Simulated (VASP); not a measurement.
# GaAs (F-43m) in VASP: a series of runs

The runs below take GaAs through single point, relaxation of cell and atoms, with LDA.

Program: VASP 6.6.1. These are calculated values, not measurements. Logs are shortened: lines on timing, memory, paths and dates and some standing lists are left out, and cuts for length are marked.

### 1 The cell of the first run

The structure is cubic, space group F-43m (No. 216). Conventional cell: a = 5.603 Å, b = 5.603 Å, c = 5.603 Å, α = 90.00°, β = 90.00°, γ = 90.00°. Ga (site symmetry -43m) has 4 As at 2.43 Å within 3.2 Å. Within 3.2 Å of As (site symmetry -43m) lie 4 Ga at 2.43 Å.

### 2 Single point, LDA

INCAR

```
SYSTEM = GaAs
  PREC = Accurate
  ENCUT = 500
  EDIFF = 1E-6
  ISMEAR = 0
  SIGMA = 0.01
  LREAL = .False.
  LASPH = .True.
  NELM = 120
  ALGO = Normal
  ISIF = 2
  LWAVE = .False.
  LCHARG = .False.
  NBANDS = 16
  GGA_COMPAT = .False.
```

KPOINTS

```
Automatic mesh
0
Gamma
  10 10 10
  0 0 0
```

POSCAR

```
GaAs
1.0
    0.0000000000      2.8012757719      2.8012757719
    2.8012757719      0.0000000000      2.8012757719
    2.8012757719      2.8012757719      0.0000000000
Ga As
1 1
Direct
    0.0000000000      0.0000000000      0.0000000000
    0.2500000000      0.2500000000      0.2500000000
```

Potentials or basis: VASP PAW LDA potentials, release 64 (Ga_d, As).

Run with:

```console
> cat potpaw_LDA.64/Ga_d/POTCAR potpaw_LDA.64/As/POTCAR > POTCAR
> mpirun -np 1 vasp_std > vasp.out
```

OUTCAR:

```text
SYSTEM = GaAs
   PREC = Accurate
   ENCUT = 500
   EDIFF = 1E-6
   ISMEAR = 0
   LREAL = .False.
   LASPH = .True.
   NELM = 120
   ISIF = 2

 ion  position               nearest neighbor table
   1  0.000  0.000  0.000-   2 2.43   2 2.43   2 2.43   2 2.43
   2  0.250  0.250  0.250-   1 2.43   1 2.43   1 2.43   1 2.43

  LATTYP: Found a face centered cubic cell.
 ALAT       =     5.6025515438

  Lattice vectors:

 A1 = (   0.0000000000,   2.8012757719,   2.8012757719)
 A2 = (   2.8012757719,   0.0000000000,   2.8012757719)
 A3 = (   2.8012757719,   2.8012757719,   0.0000000000)

Analysis of symmetry for initial positions (statically):
=====================================================================
 Subroutine PRICEL returns:
 Original cell was already a primitive cell.

 Routine SETGRP: Setting up the symmetry group for a
 face centered cubic supercell.

 Subroutine GETGRP returns: Found 24 space group operations
 (whereof 24 operations were pure point group operations)
 out of a pool of 48 trial point group operations.

The static configuration has the point symmetry T_d .

Analysis of symmetry for dynamics (positions and initial velocities):
=====================================================================
 Subroutine PRICEL returns:
 Original cell was already a primitive cell.

 Routine SETGRP: Setting up the symmetry group for a
 face centered cubic supercell.

 Subroutine GETGRP returns: Found 24 space group operations
 (whereof 24 operations were pure point group operations)
 out of a pool of 48 trial point group operations.

The dynamic configuration has the point symmetry T_d .

 Subroutine INISYM returns: Found 24 space group operations
 (whereof 24 operations are pure point group operations),
 and found     1 'primitive' translations

----------------------------------------------------------------------------------------

                                     Primitive cell

  volume of cell :      43.9640

  direct lattice vectors                    reciprocal lattice vectors
     0.000000000  2.801275772  2.801275772    -0.178490103  0.178490103  0.178490103
     2.801275772  0.000000000  2.801275772     0.178490103 -0.178490103  0.178490103
     2.801275772  2.801275772  0.000000000     0.178490103  0.178490103 -0.178490103

  length of vectors
     3.961602189  3.961602189  3.961602189     0.309153926  0.309153926  0.309153926

  position of ions in fractional coordinates (direct lattice)
     0.000000000  0.000000000  0.000000000
     0.250000000  0.250000000  0.250000000

  ion indices of the primitive-cell ions
   primitive index   ion index
                 1           1
                 2           2

----------------------------------------------------------------------------------------

 KPOINTS: Automatic mesh

Automatic generation of k-mesh.
 Grid dimensions read from file:
 generate k-points for:   10   10   10

 Generating k-lattice:

  Cartesian coordinates                     Fractional coordinates (reciprocal lattice)
    -0.017849010  0.017849010  0.017849010     0.100000000  0.000000000  0.000000000
     0.017849010 -0.017849010  0.017849010     0.000000000  0.100000000  0.000000000
     0.017849010  0.017849010 -0.017849010     0.000000000  0.000000000  0.100000000

  Length of vectors
     0.030915393  0.030915393  0.030915393

  Shift w.r.t. Gamma in fractional coordinates (k-lattice)
     0.000000000  0.000000000  0.000000000

 Subroutine IBZKPT returns following result:
 ===========================================

 Found     47 irreducible k-points:

 Following reciprocal coordinates:
            Coordinates               Weight
  0.000000  0.000000  0.000000      1.000000
  0.100000  0.000000  0.000000      8.000000
  0.200000  0.000000  0.000000      8.000000
  0.300000  0.000000  0.000000      8.000000
  0.400000  0.000000  0.000000      8.000000
  0.500000  0.000000  0.000000      4.000000
[... 16 lines left out ...]
  0.300000  0.300000  0.000000      6.000000
  0.400000  0.300000  0.000000     24.000000
 [... further k-points ...]
   k-points           NKPTS =     47   k-points in BZ     NKDIM =     47   number of bands    NBANDS=     16
   number of dos      NEDOS =    301   number of ions     NIONS =      2
   total plane-waves  NPLWV =  27000
   dimension x,y,z NGX =    30 NGY =   30 NGZ =   30
   dimension x,y,z NGXF=    60 NGYF=   60 NGZF=   60
   ions per type =               1   1
   NGX,Y,Z   is equivalent  to a cutoff of  12.59, 12.59, 12.59 a.u.
   NGXF,Y,Z  is equivalent  to a cutoff of  25.18, 25.18, 25.18 a.u.
 SYSTEM =  GaAs
   PREC   = accura    normal or accurate (medium, high low for compatibility)
   ISTART =      0    job   : 0-new  1-cont  2-samecut
   ICHARG =      2    charge: 1-file 2-atom 10-const
   ISPIN  =      1    spin polarized calculation?
   LNONCOLLINEAR =      F non collinear calculations
   LSORBIT =      F    spin-orbit coupling
   LASPH  =      T    aspherical Exc in radial PAW
   ENCUT  =  500.0 eV  36.75 Ry    6.06 a.u.   7.22  7.22  7.22*2*pi/ulx,y,z
   NELM   =    120;   NELMIN=  2; NELMDL= -5     # of ELM steps
   EDIFF  = 0.1E-05   stopping-criterion for ELM
   LREAL  =      F    real-space projection
   EDIFFG = 0.1E-04   stopping-criterion for IOM
   NSW    =      0    number of steps for IOM
   IBRION =     -1    ionic relax: 0-MD 1-quasi-New 2-CG
   NFREE  =      0    steps in history (QN), initial steepest desc. (CG)
   ISIF   =      2    stress and relaxation
   ISYM   =      2    0-nonsym 1-usesym 2-fastsym
   POTIM  = 0.5000    time-step for ionic-motion
   TEBEG  =    0.0;   TEEND  =   0.0 temperature during run
   PSTRESS=    0.0 pullay stress
   NELECT =      18.0000    total number of electrons
   NUPDOWN=      -1.0000    fix difference up-down
   EMIN   =  10.00;   EMAX   =-10.00  energy-range for DOS
   EFERMI =   0.00;   METHOD = LEGACY
   ISMEAR =     0;   SIGMA  =   0.01  broadening in eV -4-tet -1-fermi 0-gaus
   EFERMI_NEDOS =   21; number of points for ismear=-14 and -15
   IALGO  =     38    algorithm
   IMIX   =      4    mixing-type and parameters
     AMIX     =   0.40;   BMIX     =  1.00
     AMIX_MAG =   1.60;   BMIX_MAG =  1.00
  volume/ion in A,a.u.               =      21.98       148.34
  Fermi-wavevector in a.u.,A,eV,Ry     =   1.215626  2.297199 20.105946  1.477745
  Thomas-Fermi vector in A             =   2.351006
   LORBIT       =      0    0 simple, 1 ext, 2 COOP (PROOUT), +10 PAW based schemes
   GGA     = CA    functional components
   LHFCALC =     F    Hartree Fock is set to
   AEXX    =    0.0000 exact exchange contribution
   IVDW    =     0    specifies the selected vdW correction
   LEPSILON=     F    determine dielectric tensor
   LRPA    =     F    only Hartree local field effects (RPA)
 non-spin polarized calculation
 Gauss-broadening in eV      SIGMA  =   0.01
  energy-cutoff  :      500.00
  volume of cell :       43.96
 maximum number of plane-waves:      1139
 NGX is ok and might be reduce to    30

 number of electron      18.0000013 magnetization

 Free energy of the ion-electron system (eV)
  ---------------------------------------------------
  ext. energy  EPLUGINS =         0.00000000
  ---------------------------------------------------
  free energy    TOTEN  =        -9.64092768 eV

  energy without entropy =       -9.64092768  energy(sigma->0) =       -9.64092768

 E-fermi :   4.1642     XC(G=0): -10.0332

 val. band max:        4.0644687616   @ k =   0.0000   0.0000   0.0000
 cond. band min:       4.6029666697   @ k =   0.0000   0.0000   0.0000
 fundamental gap:      0.5384979081
 Fermi energy:         4.1642400434

 k-point     1 :       0.0000    0.0000    0.0000
  band No.  band energies     occupation
      1     -10.9153      2.00000
      2     -10.9153      2.00000
      3     -10.9153      2.00000
      4     -10.8304      2.00000
      5     -10.8304      2.00000
      6      -8.8987      2.00000
[... 8 lines left out ...]
     15      14.3044      0.00000
     16      14.3044      0.00000

 k-point     2 :       0.1000    0.0000    0.0000
  band No.  band energies     occupation
      1     -10.9250      2.00000
      2     -10.9128      2.00000
      3     -10.9128      2.00000
      4     -10.8305      2.00000
      5     -10.8305      2.00000
      6      -8.7766      2.00000
[... 8 lines left out ...]
     15      13.5621      0.00000
     16      13.5621      0.00000

 k-point     3 :       0.2000    0.0000    0.0000
  band No.  band energies     occupation
      1     -10.9486      2.00000
      2     -10.9066      2.00000
      3     -10.9066      2.00000
      4     -10.8305      2.00000
      5     -10.8305      2.00000
      6      -8.4257      2.00000
[... 8 lines left out ...]
     15      13.0449      0.00000
     16      13.0449      0.00000

 k-point     4 :       0.3000    0.0000    0.0000
  band No.  band energies     occupation
      1     -10.9747      2.00000
      2     -10.9001      2.00000
      3     -10.9001      2.00000
      4     -10.8293      2.00000
      5     -10.8293      2.00000
      6      -7.8984      2.00000
[... 8 lines left out ...]
     15      13.4323      0.00000
     16      13.4323      0.00000
[... 324 lines left out ...]
 k-point    22 :      -0.2000    0.2000    0.0000
  band No.  band energies     occupation
      1     -10.9818      2.00000
      2     -10.8963      2.00000
      3     -10.8945      2.00000
      4     -10.8338      2.00000
      5     -10.8283      2.00000
      6      -7.7174      2.00000
[... 8 lines left out ...]
     15      14.6531      0.00000
     16      15.4515      0.00000

 k-point    23 :       0.3000    0.3000    0.0000
  band No.  band energies     occupation
      1     -11.0007      2.00000
      2     -10.8811      2.00000
      3     -10.8811      2.00000
      4     -10.8479      2.00000
      5     -10.8214      2.00000
      6      -7.5512      2.00000
[... 8 lines left out ...]
     15      15.7612      0.00000
     16      16.5224      0.00000

 k-point    24 :       0.4000    0.3000    0.0000
  band No.  band energies     occupation
      1     -11.0136      2.00000
      2     -10.8763      2.00000
      3     -10.8746      2.00000
      4     -10.8501      2.00000
      5     -10.8201      2.00000
      6      -7.0901      2.00000
[... 8 lines left out ...]
     15      16.4728      0.00000
     16      16.9404      0.00000

 [... further k-points ...]

------------------------ aborting loop because EDIFF is reached ----------------------------------------

  FORCE on cell =-STRESS in cart. coord.  units (eV):
  Direction    XX          YY          ZZ          XY          YZ          ZX
  --------------------------------------------------------------------------------------
  -------------------------------------------------------------------------------------
  Total        0.0915227      0.0915227      0.0915227     -0.0000000     -0.0000000      0.0000000
  in kB        3.3353528      3.3353528      3.3353528     -0.0000000     -0.0000000      0.0000000
  external PRESSURE =       3.3353528 kB  Pullay stress =       0.0000000 kB

 VOLUME and BASIS-vectors are now :
 -----------------------------------------------------------------------------
  energy-cutoff  :      500.00
  volume of cell :       43.96
      direct lattice vectors                 reciprocal lattice vectors
     0.000000000  2.801275772  2.801275772    -0.178490103  0.178490103  0.178490103
     2.801275772  0.000000000  2.801275772     0.178490103 -0.178490103  0.178490103
     2.801275772  2.801275772  0.000000000     0.178490103  0.178490103 -0.178490103

 POSITION                                       TOTAL-FORCE (eV/Angst)
 -----------------------------------------------------------------------------------
      0.00000      0.00000      0.00000         0.000000      0.000000     -0.000000
      1.40064      1.40064      1.40064        -0.000000     -0.000000      0.000000
 -----------------------------------------------------------------------------------
    total drift:                               -0.000000     -0.000000     -0.000000

  FREE ENERGIE OF THE ION-ELECTRON SYSTEM (eV)
  ---------------------------------------------------
  free  energy   TOTEN  =        -9.6409276773 eV

  energy  without entropy=       -9.6409276773  energy(sigma->0) =       -9.64092768
```

Run time: 39 s. Hardware: 1 thread of Intel Xeon (Emerald Rapids), shared host; peak memory 0.17 GiB.

Results:

```yaml
Free_energy: -9.6409 eV
Pressure: 0.3 GPa
Band_gap_on_the_k_mesh: 0.54 eV
```

Caveat: semilocal functionals underestimate gaps, and a narrow one can read as zero.

### 3 Relaxation of cell and atoms, LDA

This run uses another cell than the first one, of 22.58 Å³/atom.

INCAR

```
SYSTEM = GaAs
  PREC = Accurate
  ENCUT = 500
  EDIFF = 1E-7
  ISMEAR = 0
  SIGMA = 0.01
  LREAL = .FALSE.
  LASPH = .TRUE.
  NELM = 120
  ALGO = Normal
  ISIF = 3
  LWAVE = .FALSE.
  LCHARG = .FALSE.
  IBRION = 2
  NSW = 100
  EDIFFG = -0.002
  GGA_COMPAT = .FALSE.
  NELMIN = 4
```

KPOINTS

```
regular mesh
0
G
  10 10 10
  0 0 0
```

POSCAR

```
GaAs
1.0
    0.0000000000      2.8265000000      2.8265000000
    2.8265000000      0.0000000000      2.8265000000
    2.8265000000      2.8265000000      0.0000000000
Ga As
1 1
Direct
    0.0000000000      0.0000000000      0.0000000000
    0.2500000000      0.2500000000      0.2500000000
```

Potentials or basis: VASP PAW LDA potentials, release 64 (Ga_d, As).

Run with:

```console
> cat potpaw_LDA.64/Ga_d/POTCAR potpaw_LDA.64/As/POTCAR > POTCAR
> mpirun -np 1 vasp_std > vasp.out
```

It took 63 s on 1 thread of Intel Xeon 8481C, shared host; peak memory 0.17 GiB.

The run converged. Its results:

* Free energy: -9.6412 eV
* Relaxed volume: 22.08 Å³/atom
* Relaxed cell: a = 3.968 Å, b = 3.968 Å, c = 3.968 Å, α = 60.00°, β = 60.00°, γ = 60.00°
* Space group after relaxing (to 0.1 Å): F-43m (No. 216)
* Energy gained by relaxing: 2.5 meV/atom
* Ionic steps: 3
* Pressure after relaxing: 0.0 GPa
* Band gap on the k mesh: 0.50 eV

Step by step:
```tsv
step	energy change (eV)	largest force (eV/Å)	pressure (GPa)	volume (Å³)
1	0.0000	0.0000	-1.58	45.16
2	-0.0040	0.0000	0.76	43.72
3	-0.0051	0.0000	0.01	44.16
```

Final structure:
```
CELL_PARAMETERS angstrom
0.00000 2.80546 2.80546
2.80546 0.00000 2.80546
2.80546 2.80546 0.00000
ATOMIC_POSITIONS crystal
Ga 0.00000 0.00000 0.00000
As 0.25000 0.25000 0.25000
```

Levels at points of the mesh, in eV from the valence-band top:
| k point | band 6 | band 7 | band 8 | band 9 | band 10 | band 11 | band 12 | band 13 |
| --- | --- | --- | --- | --- | --- | --- | --- | --- |
| (0.00, 0.00, 0.00) | -12.93 | 0.00 | 0.00 | 0.00 | 0.50 | 3.68 | 3.68 | 3.68 |
| (0.50, 0.00, 0.00) | -11.09 | -6.82 | -1.18 | -1.18 | 0.93 | 4.59 | 4.59 | 7.59 |
| (0.50, 0.50, 0.00) | -10.32 | -6.98 | -2.77 | -2.77 | 1.30 | 1.54 | 10.22 | 10.22 |

Caveat: semilocal functionals underestimate gaps, and a narrow one can read as zero. A k mesh can miss the band edges.

### 4 Single point, LDA

INCAR

```
PREC = Accurate
ENCUT = 500
EDIFF = 1E-6
ISMEAR = 0
SIGMA = 0.01
LREAL = F
LASPH = T
NELM = 120
ALGO = Normal
ISIF = 2
LWAVE = F
LCHARG = F
NBANDS = 16
GGA_COMPAT = F
```

KPOINTS

```
Automatic mesh
0
Gamma
  10 10 10
```

POSCAR

```
GaAs
1.0
    0.0000000000      2.8012757719      2.8012757719
    2.8012757719      0.0000000000      2.8012757719
    2.8012757719      2.8012757719      0.0000000000
Ga As
1 1
Direct
    0.0000000000      0.0000000000      0.0000000000
    0.2500000000      0.2500000000      0.2500000000
```

Run with:

```console
> cat potpaw_LDA.64/Ga_d/POTCAR potpaw_LDA.64/As/POTCAR > POTCAR
> mpirun -np 1 vasp_std > vasp.out
```

Wall time 25 s (1 thread of Intel Xeon 8481C, shared host); peak memory 0.17 GiB.

Results (log left out):

* Free energy: -9.6409 eV
* Pressure: 0.3 GPa
* Band gap on the k mesh: 0.54 eV

Levels at points of the mesh, in eV from the valence-band top:
| k point | band 7 | band 8 | band 9 | band 10 | band 11 | band 12 |
| --- | --- | --- | --- | --- | --- | --- |
| (0.00, 0.00, 0.00) | 0.00 | 0.00 | 0.00 | 0.54 | 3.68 | 3.68 |
| (0.50, 0.00, 0.00) | -6.84 | -1.19 | -1.19 | 0.94 | 4.59 | 4.59 |
| (0.50, 0.50, 0.00) | -7.00 | -2.79 | -2.79 | 1.29 | 1.54 | 10.26 |

Caveat: semilocal functionals underestimate gaps, and a narrow one can read as zero. A k mesh can miss the band edges.

[end of part 1 of 2]
